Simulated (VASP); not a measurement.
# Mo in VASP: single point with PBE+D3(BJ)

Aim: the single point of Mo with PBE+D3(BJ).

Everything below comes from runs of VASP 6.6.1. Logs are shortened: lines on timing, memory, paths and dates and some standing lists are left out, and cuts for length are marked.

### 1 The cell of the first run

The cell holds a slab with vacuum, 4 atoms: a = 3.289 Å, b = 3.289 Å, c = 25.731 Å, α = 90.00°, β = 90.00°, γ = 90.00°.

### 2 Single point, PBE+D3(BJ)

INCAR reads:

```
ALGO     = Normal         # electronic algorithm
DIPOL    = 0.5 0.5 0.665
EDIFF    = 1E-6           # SCF threshold, eV
ENCUT    = 400            # plane-wave cutoff, eV
GGA      = PE             # functional
GGA_COMPAT= F            
IDIPOL   = 3            
ISIF     = 2              # what is computed and relaxed
ISMEAR   = 1              # smearing method
IVDW     = 12             # dispersion correction
LASPH    = T              # aspherical terms in the spheres
LCHARG   = T              # write CHGCAR
LDIPOL   = T            
LELF     = T              # ELF
LREAL    = F              # projectors in reciprocal space
LVACPOTAV= T            
LVHAR    = T            
LWAVE    = F              # write WAVECAR
NBANDS   = 36             # bands
NELM     = 120            # most SCF steps
NELMDL   = -8           
PREC     = Accurate       # precision mode
SIGMA    = 0.1            # smearing width, eV
```

KPOINTS reads:

```
k-points
0
Gamma
  10 10 1
```

POSCAR reads:

```
Mo
1.0
    3.2891603046      0.0000000000      0.0000000000
    0.0000000000      3.2891603046      0.0000000000
    0.0000000000      0.0000000000     25.7308085485
Mo
4
Direct
    0.0000000000      0.0000000000      0.5825933721
    0.5000000000      0.5000000000      0.6320260249
    1.0000000000      0.0000000000      0.6994776446
    0.5000000000      0.5000000000      0.7466647297
```

Potentials or basis: VASP PAW PBE potentials, release 64 (Mo_sv).

Run with:

```sh
> cat potpaw_PBE.64/Mo_sv/POTCAR > POTCAR
> mpirun -np 1 vasp_std > vasp.out
```

OUTCAR:

```text
EDIFF = 1E-6
   ENCUT = 400
   GGA = PE
   ISIF = 2
   ISMEAR = 1
   IVDW = 12
   LASPH = T
   LREAL = F
   NELM = 120
   NELMDL = -8
   PREC = Accurate
 IVDW          = 12

 ion  position               nearest neighbor table
   1  0.000  0.000  0.583-   2 2.65   2 2.65   2 2.65   2 2.65   3 3.01
   2  0.500  0.500  0.632-   1 2.65   1 2.65   1 2.65   1 2.65   3 2.90   3 2.90   3 2.90   3 2.90
                             4 2.95
   3  0.000  0.000  0.699-   4 2.62   4 2.62   4 2.62   4 2.62   2 2.90   2 2.90   2 2.90   2 2.90
                             1 3.01
   4  0.500  0.500  0.747-   3 2.62   3 2.62   3 2.62   3 2.62   2 2.95

  LATTYP: Found a simple tetragonal cell.
 ALAT       =     3.2891603046
 C/A-ratio  =     7.8229110672

  Lattice vectors:

 A1 = (   3.2891603046,   0.0000000000,   0.0000000000)
 A2 = (   0.0000000000,   3.2891603046,   0.0000000000)
 A3 = (   0.0000000000,   0.0000000000,  25.7308085485)

Analysis of symmetry for initial positions (statically):
=====================================================================
 Subroutine PRICEL returns:
 Original cell was already a primitive cell.

 Routine SETGRP: Setting up the symmetry group for a
 simple tetragonal supercell.

 Subroutine GETGRP returns: Found  8 space group operations
 (whereof  8 operations were pure point group operations)
 out of a pool of 16 trial point group operations.

The static configuration has the point symmetry C_4v.

Analysis of symmetry for dynamics (positions and initial velocities):
=====================================================================
 Subroutine PRICEL returns:
 Original cell was already a primitive cell.

 Routine SETGRP: Setting up the symmetry group for a
 simple tetragonal supercell.

 Subroutine GETGRP returns: Found  8 space group operations
 (whereof  8 operations were pure point group operations)
 out of a pool of 16 trial point group operations.

The dynamic configuration has the point symmetry C_4v.

 Subroutine INISYM returns: Found  8 space group operations
 (whereof  8 operations are pure point group operations),
 and found     1 'primitive' translations

----------------------------------------------------------------------------------------

                                     Primitive cell

  volume of cell :     278.3707

  direct lattice vectors                    reciprocal lattice vectors
     3.289160305  0.000000000  0.000000000     0.304028964  0.000000000  0.000000000
     0.000000000  3.289160305  0.000000000     0.000000000  0.304028964  0.000000000
     0.000000000  0.000000000 25.730808549     0.000000000  0.000000000  0.038863917

  length of vectors
     3.289160305  3.289160305 25.730808549     0.304028964  0.304028964  0.038863917

  position of ions in fractional coordinates (direct lattice)
     0.000000000  0.000000000  0.582593372
     0.500000000  0.500000000  0.632026025
     0.000000000  0.000000000  0.699477645
     0.500000000  0.500000000  0.746664730

  ion indices of the primitive-cell ions
   primitive index   ion index
                 1           1
                 2           2
                 3           3
                 4           4

----------------------------------------------------------------------------------------

 KPOINTS: k-points

Automatic generation of k-mesh.
 Grid dimensions read from file:
 generate k-points for:   10   10    1

 Generating k-lattice:

  Cartesian coordinates                     Fractional coordinates (reciprocal lattice)
     0.030402896  0.000000000  0.000000000     0.100000000  0.000000000  0.000000000
     0.000000000  0.030402896  0.000000000     0.000000000  0.100000000  0.000000000
     0.000000000  0.000000000  0.038863917     0.000000000  0.000000000  1.000000000

  Length of vectors
     0.030402896  0.030402896  0.038863917

  Shift w.r.t. Gamma in fractional coordinates (k-lattice)
     0.000000000  0.000000000  0.000000000

 Subroutine IBZKPT returns following result:
 ===========================================

 Found     21 irreducible k-points:

 Following reciprocal coordinates:
            Coordinates               Weight
  0.000000  0.000000  0.000000      1.000000
  0.100000  0.000000  0.000000      4.000000
  0.200000  0.000000  0.000000      4.000000
  0.300000  0.000000  0.000000      4.000000
  0.400000  0.000000  0.000000      4.000000
  0.500000  0.000000  0.000000      2.000000
[... 13 lines left out ...]
  0.500000  0.400000  0.000000      4.000000
  0.500000  0.500000  0.000000      1.000000
   k-points           NKPTS =     21   k-points in BZ     NKDIM =     21   number of bands    NBANDS=     36
   number of dos      NEDOS =    301   number of ions     NIONS =      4
   total plane-waves  NPLWV =  96768
   dimension x,y,z NGX =    24 NGY =   24 NGZ =  168
   dimension x,y,z NGXF=    48 NGYF=   48 NGZF=  336
   ions per type =               4
   NGX,Y,Z   is equivalent  to a cutoff of  12.13, 12.13, 10.85 a.u.
   NGXF,Y,Z  is equivalent  to a cutoff of  24.26, 24.26, 21.71 a.u.
 SYSTEM =  unknown system
   PREC   = accura    normal or accurate (medium, high low for compatibility)
   ISTART =      0    job   : 0-new  1-cont  2-samecut
   ICHARG =      2    charge: 1-file 2-atom 10-const
   ISPIN  =      1    spin polarized calculation?
   LNONCOLLINEAR =      F non collinear calculations
   LSORBIT =      F    spin-orbit coupling
   LASPH  =      T    aspherical Exc in radial PAW
   ENCUT  =  400.0 eV  29.40 Ry    5.42 a.u.   5.36  5.36 41.96*2*pi/ulx,y,z
   NELM   =    120;   NELMIN=  2; NELMDL= -8     # of ELM steps
   EDIFF  = 0.1E-05   stopping-criterion for ELM
   LREAL  =      F    real-space projection
   EDIFFG = 0.1E-04   stopping-criterion for IOM
   NSW    =      0    number of steps for IOM
   IBRION =     -1    ionic relax: 0-MD 1-quasi-New 2-CG
   NFREE  =      0    steps in history (QN), initial steepest desc. (CG)
   ISIF   =      2    stress and relaxation
   ISYM   =      2    0-nonsym 1-usesym 2-fastsym
   POTIM  = 0.5000    time-step for ionic-motion
   TEBEG  =    0.0;   TEEND  =   0.0 temperature during run
   PSTRESS=    0.0 pullay stress
   NELECT =      56.0000    total number of electrons
   NUPDOWN=      -1.0000    fix difference up-down
   EMIN   =  10.00;   EMAX   =-10.00  energy-range for DOS
   EFERMI =   0.00;   METHOD = LEGACY
   ISMEAR =     1;   SIGMA  =   0.10  broadening in eV -4-tet -1-fermi 0-gaus
   EFERMI_NEDOS =   21; number of points for ismear=-14 and -15
   IALGO  =     38    algorithm
   IMIX   =      4    mixing-type and parameters
     AMIX     =   0.40;   BMIX     =  1.00
     AMIX_MAG =   1.60;   BMIX_MAG =  1.00
  volume/ion in A,a.u.               =      69.59       469.63
  Fermi-wavevector in a.u.,A,eV,Ry     =   0.959245  1.812711 12.519421  0.920151
  Thomas-Fermi vector in A             =   2.088424
   LORBIT       =      0    0 simple, 1 ext, 2 COOP (PROOUT), +10 PAW based schemes
   GGA     = PE    functional components
   LHFCALC =     F    Hartree Fock is set to
   AEXX    =    0.0000 exact exchange contribution
   IVDW    =    12    specifies the selected vdW correction
   LEPSILON=     F    determine dielectric tensor
   LRPA    =     F    only Hartree local field effects (RPA)
 non-spin polarized calculation
 Methfessel and Paxton  Order N= 1 SIGMA  =   0.10
  energy-cutoff  :      400.00
  volume of cell :      278.37
 maximum number of plane-waves:      5101
 NGX is ok and might be reduce to    24

 dipolmoment           0.000000      0.000000     -0.008618 electrons x Angstroem

 number of electron      55.9999997 magnetization

 dipolmoment           0.000000      0.000000      0.005435 electrons x Angstroem

 Free energy of the ion-electron system (eV)
  ---------------------------------------------------
  ext. energy  EPLUGINS =         0.00000000
  ---------------------------------------------------
  free energy    TOTEN  =       -39.39939516 eV

  energy without entropy =      -39.39370863  energy(sigma->0) =      -39.39749965

 E-fermi :  -0.2075     XC(G=0):  -3.9329

 val. band max:       -0.2109083155   @ k =   0.3000   0.3000   0.0000
 cond. band min:      -0.2038508255   @ k =   0.5000   0.1000   0.0000
 fundamental gap:      0.0070574900
 Fermi energy:        -0.2074580519

 k-point     1 :       0.0000    0.0000    0.0000
  band No.  band energies     occupation
      1     -61.1633      2.00000
      2     -61.0608      2.00000
      3     -60.7284      2.00000
      4     -60.6924      2.00000
      5     -35.4392      2.00000
      6     -35.4392      2.00000
[... 28 lines left out ...]
     35       1.7494     -0.00000
     36       2.1181      0.00000

 k-point     2 :       0.1000    0.0000    0.0000
  band No.  band energies     occupation
      1     -61.1541      2.00000
      2     -61.0551      2.00000
      3     -60.7334      2.00000
      4     -60.6985      2.00000
      5     -35.4664      2.00000
      6     -35.4175      2.00000
[... 28 lines left out ...]
     35       1.7667     -0.00000
     36       1.8799      0.00000

 k-point     3 :       0.2000    0.0000    0.0000
  band No.  band energies     occupation
      1     -61.1283      2.00000
      2     -61.0396      2.00000
      3     -60.7475      2.00000
      4     -60.7156      2.00000
      5     -35.5273      2.00000
      6     -35.4899      2.00000
[... 28 lines left out ...]
     35       1.8827      0.00000
     36       1.9359      0.00000

 k-point     4 :       0.3000    0.0000    0.0000
  band No.  band energies     occupation
      1     -61.0907      2.00000
      2     -61.0203      2.00000
      3     -60.7681      2.00000
      4     -60.7394      2.00000
      5     -35.6017      2.00000
      6     -35.5688      2.00000
[... 28 lines left out ...]
     35       1.9359      0.00000
     36       2.1820      0.00000

 k-point     5 :       0.4000    0.0000    0.0000
  band No.  band energies     occupation
      1     -61.0501      2.00000
      2     -61.0083      2.00000
      3     -60.7876      2.00000
      4     -60.7624      2.00000
      5     -35.6513      2.00000
      6     -35.6213      2.00000
[... 538 lines left out ...]
 k-point    19 :       0.4000    0.4000    0.0000
  band No.  band energies     occupation
      1     -61.0176      2.00000
      2     -61.0003      2.00000
      3     -60.7847      2.00000
      4     -60.7618      2.00000
      5     -35.7270      2.00000
      6     -35.6740      2.00000
[... 28 lines left out ...]
     35       1.9248      0.00000
     36       2.1745      0.00000

 k-point    20 :       0.5000    0.4000    0.0000
  band No.  band energies     occupation
      1     -61.0125      2.00000
      2     -61.0010      2.00000
      3     -60.7844      2.00000
      4     -60.7618      2.00000
      5     -35.7302      2.00000
      6     -35.7262      2.00000
[... 28 lines left out ...]
     35       2.1149      0.00000
     36       2.1215      0.00000

 k-point    21 :       0.5000    0.5000    0.0000
  band No.  band energies     occupation
      1     -61.0113      2.00000
      2     -60.9998      2.00000
      3     -60.7833      2.00000
      4     -60.7606      2.00000
      5     -35.7567      2.00000
      6     -35.7567      2.00000
[... 28 lines left out ...]
     35       2.1788      0.00000
     36       2.1904      0.00000

------------------------ aborting loop because EDIFF is reached ----------------------------------------

 Edisp (eV)   -1.68703

 E8    (eV) :    -0.8359

  FORCE on cell =-STRESS in cart. coord.  units (eV):
  Direction    XX          YY          ZZ          XY          YZ          ZX
  --------------------------------------------------------------------------------------
  -------------------------------------------------------------------------------------
  Total      -9.16587    -9.16587    -2.42663     0.00000     0.00000     0.00000
  in kB     -52.75467   -52.75467   -13.96663     0.00000     0.00000     0.00000
  external pressure =      -39.83 kB  Pullay stress =        0.00 kB

 VOLUME and BASIS-vectors are now :
 -----------------------------------------------------------------------------
  energy-cutoff  :      400.00
  volume of cell :      278.37
      direct lattice vectors                 reciprocal lattice vectors
     3.289160305  0.000000000  0.000000000     0.304028964  0.000000000  0.000000000
     0.000000000  3.289160305  0.000000000     0.000000000  0.304028964  0.000000000
     0.000000000  0.000000000 25.730808549     0.000000000  0.000000000  0.038863917

 POSITION                                       TOTAL-FORCE (eV/Angst)
 -----------------------------------------------------------------------------------
      0.00000      0.00000     14.99060         0.000000      0.000000      0.841128
      1.64458      1.64458     16.26254         0.000000      0.000000     -0.443322
      0.00000      0.00000     17.99813         0.000000      0.000000     -0.186256
      1.64458      1.64458     19.21229        -0.000000     -0.000000     -0.211550
 -----------------------------------------------------------------------------------
    total drift:                                0.000000     -0.000000      0.000805

  FREE ENERGIE OF THE ION-ELECTRON SYSTEM (eV)
  ---------------------------------------------------
  free  energy   TOTEN  =       -41.0864250312 eV

  energy  without entropy=      -41.0807384953  energy(sigma->0) =      -41.08452952

 vacuum level on the upper side and lower side of the slab         3.762         3.671
```

It took 8.4 min on 1 thread of Intel Xeon 8259CL, shared host; peak memory 0.36 GiB.

What came out:

| Item | Value |
| --- | --- |
| Free energy | -41.0864 eV |
| Largest force | 0.841 eV/Å |
| Band gap on the k mesh | zero (bands 28 and 29 overlap by 1.02 eV) |
| Dispersion energy per atom | -0.422 eV |

Forces in eV/Å, atoms in the order of the input:
```
Mo   0.000  0.000  0.841
Mo   0.000  0.000 -0.443
Mo   0.000  0.000 -0.186
Mo   0.000  0.000 -0.212
```
